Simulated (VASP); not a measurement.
Ga16Sb15 (a cell with a defect): single point with PBE

Ga16Sb15 (a cell with a defect):

```
Ga Sb
1.0
    -6.13261    6.13261   -6.13261
     6.13261    6.13261    6.13261
     6.13261   -6.13261   -6.13261
Ga Sb
16 15
Direct
  0.00312 0.99759 0.00303
  0.99604 0.24947 0.74395
  0.99551 0.49401 0.50005
  0.00446 0.75415 0.24858
  0.25577 0.00539 0.75125
  0.30135 0.25016 0.49949
  0.25520 0.50173 0.25520
  0.24801 0.75387 0.00408
  0.50139 0.05569 0.50060
  0.49904 0.24885 0.30229
  0.50012 0.49435 0.99618
  0.49977 0.74586 0.74422
  0.75163 0.00533 0.25587
  0.74388 0.24973 0.99622
  0.69630 0.44506 0.69674
  0.74376 0.74499 0.49980
  0.01299 0.00962 0.25937
  0.99942 0.24973 0.99960
  0.98640 0.49620 0.74679
  0.99967 0.74975 0.49986
  0.25922 0.00940 0.01254
  0.25363 0.24994 0.73991
  0.25288 0.49035 0.49964
  0.26094 0.76447 0.26083
  0.50017 0.00334 0.73956
  0.49932 0.48929 0.25308
  0.49966 0.74991 0.99993
  0.73989 0.00265 0.50003
  0.73941 0.24950 0.25349
  0.74689 0.49666 0.98715
  0.74578 0.73511 0.74613
```

```yaml
Program: VASP 6.6.1
Task: single point
Functional: PBE
Potentials_or_basis: VASP PAW PBE potentials, release 64 (Ga_d, Sb)
Cutoff: 400 eV
k_mesh: 1 × 1 × 1
Occupations: fermi-dirac, width 0.01 eV
Spin: collinear spin
Fixed_moment: 1 μB
Dipole_correction: no
Further_INCAR_settings: LREAL = Auto; ALGO = Normal; EDIFF = 1e-06; NBANDS = 166
```

```json
{
  "Pressure": "0.7 GPa",
  "Largest force": "0.012 eV/Å",
  "Net moment": "1.00 μB per cell",
  "Site moments": "Ga +0.03; Sb +0.02 μB",
  "Valence electrons inside the program's atomic spheres": "Ga 11.61, 11.49, 11.48 (each value once); Sb 2.47, 2.48 (each value once)"
}
```

Forces on the atoms (eV/Å):
```
Ga   0.000 -0.002  0.003
Ga   0.000  0.000 -0.004
Ga  -0.002  0.003 -0.001
Ga  -0.002 -0.003  0.001
Ga   0.002 -0.003 -0.002
Ga  -0.007  0.006 -0.008
Ga   0.001  0.001  0.005
Ga  -0.005 -0.002  0.001
Ga   0.005  0.002  0.005
Ga   0.007 -0.004 -0.005
Ga   0.004 -0.002 -0.001
Ga   0.004  0.001  0.001
Ga  -0.004  0.002  0.000
Ga   0.001 -0.001 -0.005
Ga  -0.005 -0.004  0.007
Ga   0.002  0.005  0.002
Sb   0.002 -0.002 -0.005
Sb  -0.001 -0.002  0.001
Sb   0.004 -0.007 -0.001
Sb   0.000 -0.002  0.000
Sb  -0.003  0.001 -0.005
Sb  -0.006  0.001  0.004
Sb  -0.003  0.001  0.001
Sb   0.007  0.009 -0.004
Sb  -0.003  0.007  0.006
Sb  -0.002  0.001  0.003
Sb   0.001 -0.001 -0.001
Sb   0.005 -0.004  0.003
Sb  -0.002 -0.004  0.005
Sb  -0.004  0.001 -0.004
Sb   0.004  0.002 -0.003
```

It took 8.8 min on 1 thread of Oxide Virtual Turin-like Processor, on a shared host, peak memory 0.92 GiB.

Caveat: the k points lie up to 0.72 Å⁻¹ apart; the total moment is fixed, so each spin has its own Fermi level and the state may be an excited one.
